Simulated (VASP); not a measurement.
# K (Im-3m) in VASP: single point with BLYP

Aim: the single point of K with BLYP.

Program: VASP 6.6.1. These are calculated values, not measurements. Logs are shortened: lines on timing, memory, paths and dates and some standing lists are left out, and cuts for length are marked.

### 1 The cell of the first run

Symmetry: Im-3m, No. 229, cubic system. Conventional cell: a = 5.323 Å, b = 5.323 Å, c = 5.323 Å, α = 90.00°, β = 90.00°, γ = 90.00°.

### 2 Single point, BLYP

File INCAR:

```
PREC     = Accurate       # precision mode
ENCUT    = 500            # plane-wave cutoff, eV
EDIFF    = 1E-6           # SCF threshold, eV
ISMEAR   = -1             # smearing method
SIGMA    = 0.1            # smearing width, eV
LREAL    = F              # projectors in reciprocal space
LASPH    = T              # aspherical terms in the spheres
NELM     = 120            # most SCF steps
ALGO     = Normal         # electronic algorithm
ISIF     = 2              # what is computed and relaxed
LWAVE    = F              # write WAVECAR
LCHARG   = F              # write CHGCAR
GGA      = B5             # functional
ALDAX    = 1.0          
AGGAX    = 1.0          
AGGAC    = 1.0          
ALDAC    = 0.0          
NBANDS   = 10             # bands
GGA_COMPAT= F
```

File KPOINTS:

```
regular mesh
0
Gamma
  4 4 4
```

File POSCAR:

```
K
1.0
   -2.6617055092      2.6617055092      2.6617055092
    2.6617055092     -2.6617055092      2.6617055092
    2.6617055092      2.6617055092     -2.6617055092
K
1
Direct
    0.0000000000      0.0000000000      0.0000000000
```

Potentials or basis: VASP PAW PBE potentials, release 64 (K_sv).

On the command line:

```sh
$ cat potpaw_PBE.64/K_sv/POTCAR > POTCAR
$ mpirun -np 1 vasp_std > vasp.out
```

OUTCAR:

```text
PREC = Accurate
   ENCUT = 500
   EDIFF = 1E-6
   ISMEAR = -1
   LREAL = F
   LASPH = T
   NELM = 120
   ISIF = 2
   GGA = B5

 ion  position               nearest neighbor table
   1  0.000  0.000  0.000-

  LATTYP: Found a body centered cubic cell.
 ALAT       =     5.3234110184

  Lattice vectors:

 A1 = (  -2.6617055092,   2.6617055092,   2.6617055092)
 A2 = (   2.6617055092,  -2.6617055092,   2.6617055092)
 A3 = (   2.6617055092,   2.6617055092,  -2.6617055092)

Analysis of symmetry for initial positions (statically):
=====================================================================
 Subroutine PRICEL returns:
 Original cell was already a primitive cell.

 Routine SETGRP: Setting up the symmetry group for a
 body centered cubic supercell.

 Subroutine GETGRP returns: Found 48 space group operations
 (whereof 48 operations were pure point group operations)
 out of a pool of 48 trial point group operations.

The static configuration has the point symmetry O_h .

Analysis of symmetry for dynamics (positions and initial velocities):
=====================================================================
 Subroutine PRICEL returns:
 Original cell was already a primitive cell.

 Routine SETGRP: Setting up the symmetry group for a
 body centered cubic supercell.

 Subroutine GETGRP returns: Found 48 space group operations
 (whereof 48 operations were pure point group operations)
 out of a pool of 48 trial point group operations.

The dynamic configuration has the point symmetry O_h .

 Subroutine INISYM returns: Found 48 space group operations
 (whereof 48 operations are pure point group operations),
 and found     1 'primitive' translations

----------------------------------------------------------------------------------------

                                     Primitive cell

  volume of cell :      75.4293

  direct lattice vectors                    reciprocal lattice vectors
    -2.661705509  2.661705509  2.661705509     0.000000000  0.187849482  0.187849482
     2.661705509 -2.661705509  2.661705509     0.187849482  0.000000000  0.187849482
     2.661705509  2.661705509 -2.661705509     0.187849482  0.187849482  0.000000000

  length of vectors
     4.610209177  4.610209177  4.610209177     0.265659285  0.265659285  0.265659285

  position of ions in fractional coordinates (direct lattice)
     0.000000000  0.000000000  0.000000000

  ion indices of the primitive-cell ions
   primitive index   ion index
                 1           1

----------------------------------------------------------------------------------------

 KPOINTS: regular mesh

Automatic generation of k-mesh.
 Grid dimensions read from file:
 generate k-points for:    4    4    4

 Generating k-lattice:

  Cartesian coordinates                     Fractional coordinates (reciprocal lattice)
     0.000000000  0.046962370  0.046962370     0.250000000  0.000000000  0.000000000
     0.046962370  0.000000000  0.046962370     0.000000000  0.250000000  0.000000000
     0.046962370  0.046962370  0.000000000     0.000000000  0.000000000  0.250000000

  Length of vectors
     0.066414821  0.066414821  0.066414821

  Shift w.r.t. Gamma in fractional coordinates (k-lattice)
     0.000000000  0.000000000  0.000000000

 Subroutine IBZKPT returns following result:
 ===========================================

 Found      8 irreducible k-points:

 Following reciprocal coordinates:
            Coordinates               Weight
  0.000000  0.000000  0.000000      1.000000
  0.250000  0.000000  0.000000     12.000000
  0.500000  0.000000  0.000000      6.000000
  0.250000  0.250000  0.000000     24.000000
  0.250000  0.250000  0.250000      2.000000
 -0.250000  0.250000  0.250000      6.000000
  0.500000  0.500000  0.250000     12.000000
  0.500000  0.500000  0.500000      1.000000
   k-points           NKPTS =      8   k-points in BZ     NKDIM =      8   number of bands    NBANDS=     10
   number of dos      NEDOS =    301   number of ions     NIONS =      1
   total plane-waves  NPLWV =  46656
   dimension x,y,z NGX =    36 NGY =   36 NGZ =   36
   dimension x,y,z NGXF=    72 NGYF=   72 NGZF=   72
   ions per type =               1
   NGX,Y,Z   is equivalent  to a cutoff of  12.98, 12.98, 12.98 a.u.
   NGXF,Y,Z  is equivalent  to a cutoff of  25.96, 25.96, 25.96 a.u.
 SYSTEM =  unknown system
   PREC   = accura    normal or accurate (medium, high low for compatibility)
   ISTART =      0    job   : 0-new  1-cont  2-samecut
   ICHARG =      2    charge: 1-file 2-atom 10-const
   ISPIN  =      1    spin polarized calculation?
   LNONCOLLINEAR =      F non collinear calculations
   LSORBIT =      F    spin-orbit coupling
   LASPH  =      T    aspherical Exc in radial PAW
   ENCUT  =  500.0 eV  36.75 Ry    6.06 a.u.   8.41  8.41  8.41*2*pi/ulx,y,z
   NELM   =    120;   NELMIN=  2; NELMDL= -5     # of ELM steps
   EDIFF  = 0.1E-05   stopping-criterion for ELM
   LREAL  =      F    real-space projection
   EDIFFG = 0.1E-04   stopping-criterion for IOM
   NSW    =      0    number of steps for IOM
   IBRION =     -1    ionic relax: 0-MD 1-quasi-New 2-CG
   NFREE  =      0    steps in history (QN), initial steepest desc. (CG)
   ISIF   =      2    stress and relaxation
   ISYM   =      2    0-nonsym 1-usesym 2-fastsym
   POTIM  = 0.5000    time-step for ionic-motion
   TEBEG  =    0.0;   TEEND  =   0.0 temperature during run
   PSTRESS=    0.0 pullay stress
   NELECT =       9.0000    total number of electrons
   NUPDOWN=      -1.0000    fix difference up-down
   EMIN   =  10.00;   EMAX   =-10.00  energy-range for DOS
   EFERMI =   0.00;   METHOD = LEGACY
   ISMEAR =    -1;   SIGMA  =   0.10  broadening in eV -4-tet -1-fermi 0-gaus
   EFERMI_NEDOS =   21; number of points for ismear=-14 and -15
   IALGO  =     38    algorithm
   IMIX   =      4    mixing-type and parameters
     AMIX     =   0.40;   BMIX     =  1.00
     AMIX_MAG =   1.60;   BMIX_MAG =  1.00
  volume/ion in A,a.u.               =      75.43       509.02
  Fermi-wavevector in a.u.,A,eV,Ry     =   0.805952  1.523028  8.837774  0.649558
  Thomas-Fermi vector in A             =   1.914293
   LORBIT       =      0    0 simple, 1 ext, 2 COOP (PROOUT), +10 PAW based schemes
   GGA     = B5    functional components
   LHFCALC =     F    Hartree Fock is set to
   AEXX    =    0.0000 exact exchange contribution
   IVDW    =     0    specifies the selected vdW correction
   LEPSILON=     F    determine dielectric tensor
   LRPA    =     F    only Hartree local field effects (RPA)
 non-spin polarized calculation
  energy-cutoff  :      500.00
  volume of cell :       75.43
 maximum number of plane-waves:      1961
 NGX is ok and might be reduce to    36

 number of electron       9.0000001 magnetization

 Free energy of the ion-electron system (eV)
  ---------------------------------------------------
  ext. energy  EPLUGINS =         0.00000000
  ---------------------------------------------------
  free energy    TOTEN  =        -0.67615602 eV

  energy without entropy =       -0.62236167  energy(sigma->0) =       -0.64925884

 E-fermi :   0.2313     XC(G=0):  -5.2111

 val. band max:        0.2164435426   @ k =   0.2500   0.2500   0.0000
 cond. band min:       0.6270576608   @ k =   0.5000   0.0000   0.0000
 fundamental gap:      0.4106141182
 Fermi energy:         0.2313375449

 k-point     1 :       0.0000    0.0000    0.0000
  band No.  band energies     occupation
      1     -32.0295      2.00000
      2     -15.5655      2.00000
      3     -15.5655      2.00000
      4     -15.5655      2.00000
      5      -1.8844      2.00000
      6       4.2651      0.00000
      7       4.2651      0.00000
      8       4.2651      0.00000
      9       5.1604      0.00000
     10       5.1604      0.00000

 k-point     2 :       0.2500    0.0000    0.0000
  band No.  band energies     occupation
      1     -32.0276      2.00000
      2     -15.5966      2.00000
      3     -15.5761      2.00000
      4     -15.5654      2.00000
      5      -1.1394      2.00000
      6       3.0915      0.00000
      7       3.6733      0.00000
      8       4.8556      0.00000
      9       4.9750      0.00000
     10       5.1579      0.00000

 k-point     3 :       0.5000    0.0000    0.0000
  band No.  band energies     occupation
      1     -32.0258      2.00000
      2     -15.6271      2.00000
      3     -15.5866      2.00000
      4     -15.5653      2.00000
      5       0.6271      0.03752
      6       1.0023      0.00090
      7       3.2540      0.00000
      8       4.7791      0.00000
      9       5.5996      0.00000
     10       6.1724      0.00000

 k-point     4 :       0.2500    0.2500    0.0000
  band No.  band energies     occupation
      1     -32.0258      2.00000
      2     -15.6159      2.00000
      3     -15.5914      2.00000
      4     -15.5718      2.00000
      5       0.2164      1.07433
      6       2.1124      0.00000
      7       2.5506      0.00000
      8       4.6776      0.00000
      9       5.0091      0.00000
     10       5.6210      0.00000

 k-point     5 :       0.2500    0.2500    0.2500
  band No.  band energies     occupation
      1     -32.0256      2.00000
      2     -15.5955      2.00000
      3     -15.5955      2.00000
      4     -15.5955      2.00000
      5       1.7304      0.00000
      6       1.7304      0.00000
      7       1.7304      0.00000
      8       2.9530      0.00000
      9       5.6692      0.00000
     10       5.6692      0.00000

 k-point     6 :      -0.2500    0.2500    0.2500
  band No.  band energies     occupation
      1     -32.0260      2.00000
      2     -15.5973      2.00000
      3     -15.5874      2.00000
      4     -15.5874      2.00000
      5      -0.4361      1.99748
      6       3.0570      0.00000
      7       3.6213      0.00000
      8       3.6213      0.00000
      9       5.0056      0.00000
     10       5.0757      0.00000

 k-point     7 :       0.5000    0.5000    0.2500
  band No.  band energies     occupation
      1     -32.0243      2.00000
      2     -15.6188      2.00000
      3     -15.5986      2.00000
      4     -15.5881      2.00000
      5       1.3307      0.00003
      6       1.3591      0.00003
      7       3.2984      0.00000
      8       3.4536      0.00000
      9       4.7949      0.00000
     10       6.0627      0.00000

 k-point     8 :       0.5000    0.5000    0.5000
  band No.  band energies     occupation
      1     -32.0229      2.00000
      2     -15.6105      2.00000
      3     -15.6105      2.00000
      4     -15.6105      2.00000
      5       1.9192      0.00000
      6       1.9192      0.00000
      7       3.6568      0.00000
      8       3.6568      0.00000
      9       3.6568      0.00000
     10       5.2115      0.00000

------------------------ aborting loop because EDIFF is reached ----------------------------------------

  FORCE on cell =-STRESS in cart. coord.  units (eV):
  Direction    XX          YY          ZZ          XY          YZ          ZX
  --------------------------------------------------------------------------------------
  -------------------------------------------------------------------------------------
  Total        0.0429123      0.0429123      0.0429123     -0.0000000      0.0000000     -0.0000000
  in kB        0.9114914      0.9114914      0.9114914     -0.0000000      0.0000000     -0.0000000
  external PRESSURE =       0.9114914 kB  Pullay stress =       0.0000000 kB

 VOLUME and BASIS-vectors are now :
 -----------------------------------------------------------------------------
  energy-cutoff  :      500.00
  volume of cell :       75.43
      direct lattice vectors                 reciprocal lattice vectors
    -2.661705509  2.661705509  2.661705509     0.000000000  0.187849482  0.187849482
     2.661705509 -2.661705509  2.661705509     0.187849482  0.000000000  0.187849482
     2.661705509  2.661705509 -2.661705509     0.187849482  0.187849482  0.000000000

 POSITION                                       TOTAL-FORCE (eV/Angst)
 -----------------------------------------------------------------------------------
      0.00000      0.00000      0.00000        -0.000000      0.000000      0.000000
 -----------------------------------------------------------------------------------
    total drift:                               -0.000000      0.000000      0.000000

  FREE ENERGIE OF THE ION-ELECTRON SYSTEM (eV)
  ---------------------------------------------------
  free  energy   TOTEN  =        -0.6761560209 eV

  energy  without entropy=       -0.6223616685  energy(sigma->0) =       -0.64925884
```

Wall time 36 s (1 thread of Intel Xeon 8481C, shared host); peak memory 0.19 GiB.

Results:

* Free energy: -0.6762 eV
* Pressure: 0.1 GPa
* Band gap on the k mesh: zero (an odd number of electrons rules out a gap without spin polarisation)

Levels at points of the mesh, in eV from the Fermi level:
```
           k point  band 2  band 3  band 4  band 5  band 6  band 7
(0.00, 0.00, 0.00)  -15.80  -15.80  -15.80   -2.12    4.03    4.03
(0.50, 0.00, 0.00)  -15.86  -15.82  -15.80    0.40    0.77    3.02
(0.50, 0.50, 0.50)  -15.84  -15.84  -15.84    1.69    1.69    3.43
```

Caveat: the k points lie up to 0.42 Å⁻¹ apart, too coarse for converged energies and pressures of a metal; the PAW data sets were made with another functional, which shifts forces and pressure a little.

The gap in the log of VASP goes by the Fermi energy; the results here count the filled bands.